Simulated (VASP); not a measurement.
# WS2 (R3m) in VASP: further runs

WS2 is run at these levels: PBEsol; tasks: single point, relaxation of shape and atoms at fixed volume.

Program: VASP 6.6.1. These are calculated values, not measurements. Logs are shortened: lines on timing, memory, paths and dates and some standing lists are left out, and cuts for length are marked.

## (1) The cell of the first run

The structure is trigonal, space group R3m (No. 160). The conventional cell has a = 3.150 Å, b = 3.150 Å, c = 20.224 Å, α = 90.00°, β = 90.00°, γ = 120.00°. W (site symmetry 3m) has 6 S at 2.40 Å and 6 W at 3.15 Å within 3.2 Å. S (site symmetry 3m) has 3 W at 2.40 Å and 7 S at 3.13 to 3.15 Å within 3.2 Å. Within 3.2 Å of S (site symmetry 3m) lie 3 W at 2.40 Å and 7 S at 3.13 to 3.15 Å.

## (2) Single point, PBEsol (volume scaled by 1.06, then relaxed in part)

INCAR

```
SYSTEM = WS2
ALGO = Normal
EDIFF = 1E-6
ENCUT = 520
GGA = PS
ISIF = 2
ISMEAR = 0
LASPH = .True.
LCHARG = .True.
LELF = .True.
LREAL = .False.
LVHAR = .True.
LWAVE = .False.
NBANDS = 20
NELM = 100
PREC = Accurate
SIGMA = 0.02
```

KPOINTS

```
k-points
0
Gamma
  12 12 12
  0 0 0
```

POSCAR

```
WS2
1.0
    1.5751394537      0.9094071876      6.7412445356
   -1.5751394537      0.9094071876      6.7412445356
    0.0000000000     -1.8188143752      6.7412445356
W S
1 2
Direct
    0.0006760839      0.0006760839      0.0006760839
    0.2565625908      0.2565625908      0.2565625908
    0.4114613253      0.4114613253      0.4114613253
```

Potentials or basis: VASP PAW PBE potentials, release 64 (W_sv, S).

The run is started by

```
$ cat potpaw_PBE.64/W_sv/POTCAR potpaw_PBE.64/S/POTCAR > POTCAR
$ mpirun -np 1 vasp_std > vasp.out
```

OUTCAR:

```text
SYSTEM = WS2
   EDIFF = 1E-6
   ENCUT = 520
   GGA = PS
   ISIF = 2
   ISMEAR = 0
   LASPH = .True.
   LREAL = .False.
   NELM = 100
   PREC = Accurate

 ion  position               nearest neighbor table
   1  0.001  0.001  0.001-   2 2.40   2 2.40   2 2.40   3 2.40   3 2.40   3 2.40
   2  0.257  0.257  0.257-   1 2.40   1 2.40   1 2.40
   3  0.411  0.411  0.411-   1 2.40   1 2.40   1 2.40

  LATTYP: Found a trigonal (rhomboedric) cell.
 ALAT       =     6.9822964432
 COS(alpha) =     0.8982178904

  Lattice vectors:

 A1 = (   1.5751394537,   0.9094071876,   6.7412445356)
 A2 = (  -1.5751394537,   0.9094071876,   6.7412445356)
 A3 = (   0.0000000000,  -1.8188143752,   6.7412445356)

Analysis of symmetry for initial positions (statically):
=====================================================================
 Subroutine PRICEL returns:
 Original cell was already a primitive cell.

 Routine SETGRP: Setting up the symmetry group for a
 trigonal (rhombohedral) supercell.

 Subroutine GETGRP returns: Found  6 space group operations
 (whereof  6 operations were pure point group operations)
 out of a pool of 12 trial point group operations.

The static configuration has the point symmetry C_3v.

Analysis of symmetry for dynamics (positions and initial velocities):
=====================================================================
 Subroutine PRICEL returns:
 Original cell was already a primitive cell.

 Routine SETGRP: Setting up the symmetry group for a
 trigonal (rhombohedral) supercell.

 Subroutine GETGRP returns: Found  6 space group operations
 (whereof  6 operations were pure point group operations)
 out of a pool of 12 trial point group operations.

The dynamic configuration has the point symmetry C_3v.

 Subroutine INISYM returns: Found  6 space group operations
 (whereof  6 operations are pure point group operations),
 and found     1 'primitive' translations

----------------------------------------------------------------------------------------

                                     Primitive cell

  volume of cell :      57.9387

  direct lattice vectors                    reciprocal lattice vectors
[... 83 lines left out ...]
   ISPIN  =      1    spin polarized calculation?
   LNONCOLLINEAR =      F non collinear calculations
   LSORBIT =      F    spin-orbit coupling
   LASPH  =      T    aspherical Exc in radial PAW
   ENCUT  =  520.0 eV  38.22 Ry    6.18 a.u.  12.98 12.98 12.98*2*pi/ulx,y,z
   NELM   =    100;   NELMIN=  2; NELMDL= -5     # of ELM steps
   EDIFF  = 0.1E-05   stopping-criterion for ELM
   LREAL  =      F    real-space projection
   EDIFFG = 0.1E-04   stopping-criterion for IOM
   NSW    =      0    number of steps for IOM
   IBRION =     -1    ionic relax: 0-MD 1-quasi-New 2-CG
   NFREE  =      0    steps in history (QN), initial steepest desc. (CG)
   ISIF   =      2    stress and relaxation
   ISYM   =      2    0-nonsym 1-usesym 2-fastsym
   POTIM  = 0.5000    time-step for ionic-motion
   TEBEG  =    0.0;   TEEND  =   0.0 temperature during run
   PSTRESS=    0.0 pullay stress
   NELECT =      26.0000    total number of electrons
   NUPDOWN=      -1.0000    fix difference up-down
   EMIN   =  10.00;   EMAX   =-10.00  energy-range for DOS
   EFERMI =   0.00;   METHOD = LEGACY
   ISMEAR =     0;   SIGMA  =   0.02  broadening in eV -4-tet -1-fermi 0-gaus
   EFERMI_NEDOS =   21; number of points for ismear=-14 and -15
   IALGO  =     38    algorithm
   IMIX   =      4    mixing-type and parameters
     AMIX     =   0.40;   BMIX     =  1.00
     AMIX_MAG =   1.60;   BMIX_MAG =  1.00
  volume/ion in A,a.u.               =      19.31       130.33
  Fermi-wavevector in a.u.,A,eV,Ry     =   1.253362  2.368510 21.373599  1.570915
  Thomas-Fermi vector in A             =   2.387218
   LORBIT       =      0    0 simple, 1 ext, 2 COOP (PROOUT), +10 PAW based schemes
   GGA     = PS    functional components
   LHFCALC =     F    Hartree Fock is set to
   AEXX    =    0.0000 exact exchange contribution
   IVDW    =     0    specifies the selected vdW correction
   LEPSILON=     F    determine dielectric tensor
   LRPA    =     F    only Hartree local field effects (RPA)
 non-spin polarized calculation
 Gauss-broadening in eV      SIGMA  =   0.02
  energy-cutoff  :      520.00
  volume of cell :       57.94
 maximum number of plane-waves:      1576
 NGX is ok and might be reduce to    54
   NGX = 25   NGY = 25   NGZ = 25

 number of electron      26.0000000 magnetization

 Free energy of the ion-electron system (eV)
  ---------------------------------------------------
  ext. energy  EPLUGINS =         0.00000000
  ---------------------------------------------------
  free energy    TOTEN  =       -25.26879004 eV

  energy without entropy =      -25.26879004  energy(sigma->0) =      -25.26879004

 E-fermi :   6.2707     XC(G=0): -10.4724

 val. band max:        6.0438949671   @ k =   0.5000   0.5000   0.5000
 cond. band min:       7.4633986376   @ k =  -0.1667   0.1667   0.0000
 fundamental gap:      1.4195036705
 Fermi energy:         6.2706510129

 k-point     1 :       0.0000    0.0000    0.0000
  band No.  band energies     occupation
      1     -68.1989      2.00000
      2     -32.4738      2.00000
      3     -32.2837      2.00000
      4     -32.2837      2.00000
      5      -9.1992      2.00000
      6      -7.4038      2.00000
[... 541 lines left out ...]
     19      14.3808      0.00000
     20      14.8765      0.00000

 [... further k-points ...]

------------------------ aborting loop because EDIFF is reached ----------------------------------------

  FORCE on cell =-STRESS in cart. coord.  units (eV):
  Direction    XX          YY          ZZ          XY          YZ          ZX
  --------------------------------------------------------------------------------------
  -------------------------------------------------------------------------------------
  Total       -0.1118600     -0.1118600     -0.0965528      0.0000000      0.0000000     -0.0000000
  in kB       -3.0932631     -3.0932631     -2.6699708      0.0000000      0.0000000     -0.0000000
  external PRESSURE =      -2.9521657 kB  Pullay stress =       0.0000000 kB

 VOLUME and BASIS-vectors are now :
 -----------------------------------------------------------------------------
  energy-cutoff  :      520.00
  volume of cell :       57.94
      direct lattice vectors                 reciprocal lattice vectors
     1.575139454  0.909407188  6.741244536     0.317432211  0.183269573  0.049446854
    -1.575139454  0.909407188  6.741244536    -0.317432211  0.183269573  0.049446854
     0.000000000 -1.818814375  6.741244536     0.000000000 -0.366539145  0.049446854

 POSITION                                       TOTAL-FORCE (eV/Angst)
 -----------------------------------------------------------------------------------
      0.00000      0.00000      0.01367         0.000000      0.000000      0.000152
      0.00000      0.00000      5.18865         0.000000     -0.000000     -0.020267
      0.00000      0.00000      8.32128         0.000000      0.000000      0.020115
 -----------------------------------------------------------------------------------
    total drift:                               -0.000000     -0.000000      0.000055

  FREE ENERGIE OF THE ION-ELECTRON SYSTEM (eV)
  ---------------------------------------------------
  free  energy   TOTEN  =       -25.2687900416 eV

  energy  without entropy=      -25.2687900416  energy(sigma->0) =      -25.26879004
```

OSZICAR:

```text
N       E                     dE             d eps       ncg     rms          rms(c)
DAV:   1     0.199204984751E+03    0.19920E+03   -0.12894E+04  7560   0.128E+03
DAV:   2    -0.159304480624E+02   -0.21514E+03   -0.20840E+03  8936   0.339E+02
DAV:   3    -0.264005019538E+02   -0.10470E+02   -0.10369E+02  9564   0.705E+01
DAV:   4    -0.265610209496E+02   -0.16052E+00   -0.16040E+00  9124   0.949E+00
DAV:   5    -0.265641750409E+02   -0.31541E-02   -0.31540E-02  9616   0.138E+00    0.279E+01
DAV:   6    -0.254591132131E+02    0.11051E+01   -0.53716E+00  8384   0.159E+01    0.113E+01
DAV:   7    -0.253206130073E+02    0.13850E+00   -0.12509E+00  8048   0.625E+00    0.531E+00
DAV:   8    -0.252701954057E+02    0.50418E-01   -0.25779E-01  8844   0.338E+00    0.113E+00
DAV:   9    -0.252690193263E+02    0.11761E-02   -0.12141E-02  9516   0.738E-01    0.528E-01
DAV:  10    -0.252688000732E+02    0.21925E-03   -0.44457E-03  9052   0.464E-01    0.650E-02
DAV:  11    -0.252687555836E+02    0.44490E-04   -0.51952E-04  8560   0.155E-01    0.592E-02
DAV:  12    -0.252687882840E+02   -0.32700E-04   -0.10759E-04  8392   0.792E-02    0.239E-02
DAV:  13    -0.252687895117E+02   -0.12278E-05   -0.22769E-05  9044   0.341E-02    0.679E-03
DAV:  14    -0.252687900416E+02   -0.52981E-06   -0.25718E-06  8108   0.996E-03
   1 F= -.25268790E+02 E0= -.25268790E+02  d E =-.973188E-61
```

stdout:

```text
POSCAR found type information on POSCAR W S
 POSCAR found :  2 types and       3 ions
 scaLAPACK will be used
 -----------------------------------------------------------------------------
|                                                                             |
|                                                                             |
|     You enforced a specific xc type in the INCAR file but a different       |
|     I HOPE YOU KNOW WHAT YOU ARE DOING!                                     |
|                                                                             |
 -----------------------------------------------------------------------------

 LDA part: xc-table for (Slater+PW92), standard interpolation
 POSCAR, INCAR and KPOINTS ok, starting setup
 FFT: planning ... GRIDC
 FFT: planning ... GRID_SOFT
 FFT: planning ... GRID
 WAVECAR not read
 entering main loop
```

Wall time 6.3 min (1 thread of Intel Xeon 6975P-C (Granite Rapids), shared host); peak memory 0.52 GiB.

Results:

```
Free energy            : -25.2688 eV
Pressure               : -0.3 GPa
Largest force          : 0.020 eV/Å
Band gap on the k mesh : 1.42 eV, indirect (least direct gap 1.92 eV)
```

Forces in eV/Å, atoms in the order of the input:
```
W    0.000  0.000  0.000
S    0.000  0.000 -0.020
S    0.000  0.000  0.020
```

Caveat: the cell differs from its parent crystal (volume scaled by 1.06, then relaxed in part); the PAW data sets were made with another functional, which shifts forces and pressure a little; spin-orbit coupling is left out, which moves the levels of the heavy elements.

## (3) Relaxation of shape and atoms at fixed volume, PBEsol (volume scaled by 0.94)

INCAR

```
SYSTEM = WS2
  ALGO = Normal
  EDIFF = 1E-6
  EDIFFG = -0.01
  ENCUT = 600
  GGA = PS
  IBRION = 2
  ISIF = 4
  ISMEAR = 0
  LASPH = .True.
  LCHARG = .False.
  LREAL = .False.
  LWAVE = .False.
  NELM = 80
  NSW = 50
  PREC = Accurate
  SIGMA = 0.02
```

KPOINTS is that of step 2.

POSCAR

```
WS2
1.0
    1.5555691172      0.8981082485      6.1294493991
   -1.5555691172      0.8981082485      6.1294493991
    0.0000000000     -1.7962164971      6.1294493991
W S
1 2
Direct
    0.0006662331      0.0006662331      0.0006662331
    0.2497037460      0.2497037460      0.2497037460
    0.4183300209      0.4183300209      0.4183300209
```

Potentials or basis: VASP PAW PBE potentials, release 64 (W_sv, S).

The run is started by

```
$ cat potpaw_PBE.64/W_sv/POTCAR potpaw_PBE.64/S/POTCAR > POTCAR
$ mpirun -np 1 vasp_std > vasp.out
```

It took 21 min on 1 thread of Intel Xeon 6975P-C (Granite Rapids), shared host; peak memory 0.56 GiB.

Results (log left out):

```yaml
Free_energy: -25.2583 eV
Energy_gained_by_relaxing: 8.1 meV/atom
Ionic_steps: 9
Pressure_after_relaxing: 1.9 GPa
Largest_force_after_relaxing: 0.003 eV/Å
Band_gap_on_the_k_mesh: 0.89 eV, indirect (least direct gap 1.98 eV)
```

Forces on the atoms (eV/Å):
```
W    0.000  0.000 -0.003
S    0.000  0.000  0.001
S    0.000  0.000  0.003
```

Step by step:
```tsv
step	energy change (eV)	largest force (eV/Å)	pressure (GPa)	volume (Å³)
1	0.0000	0.6165	6.56	51.38
2	-0.0148	0.0759	3.02	51.38
3	-0.0154	0.0379	3.58	51.38
4	-0.0223	0.0255	2.70	51.38
5	-0.0242	0.0181	2.01	51.38
6	-0.0242	0.0165	1.95	51.38
7	-0.0242	0.0161	1.91	51.38
8	-0.0242	0.0192	1.78	51.38
9	-0.0242	0.0032	1.85	51.38
```

Final structure:
```cif
data_structure
_symmetry_space_group_name_H-M 'P 1'
_symmetry_Int_Tables_number 1
_cell_length_a 6.2991
_cell_length_b 6.2991
_cell_length_c 6.2991
_cell_angle_alpha 28.826
_cell_angle_beta 28.826
_cell_angle_gamma 28.826
_cell_volume 51.38
loop_
_atom_site_label
_atom_site_type_symbol
_atom_site_fract_x
_atom_site_fract_y
_atom_site_fract_z
_atom_site_occupancy
W1 W 0.00066 0.00066 0.00066 1
S1 S 0.24738 0.24738 0.24738 1
S2 S 0.42066 0.42066 0.42066 1
```

Levels at points of the mesh, in eV from the valence-band top:
```csv
k point,band 9,band 10,band 11,band 12,band 13,band 14,band 15,band 16,band 17
"(0.00, 0.00, 0.00)",-3.57,-2.32,-2.32,-1.45,-1.42,2.19,2.19,2.53,2.53
"(0.50, 0.00, 0.00)",-5.47,-4.24,-2.65,-1.84,-1.79,2.35,2.54,3.62,3.79
"(0.50, 0.50, 0.00)",-5.11,-4.13,-3.36,-2.06,-1.64,2.29,2.72,3.16,4.44
"(0.50, 0.50, 0.50)",-3.59,-3.59,-2.27,-2.27,0.00,2.29,2.29,2.37,2.37
```

Caveat: the cell differs from its parent crystal (volume scaled by 0.94); the PAW data sets were made with another functional, which shifts forces and pressure a little; spin-orbit coupling is left out, which moves the levels of the heavy elements. A k mesh can miss the band edges.
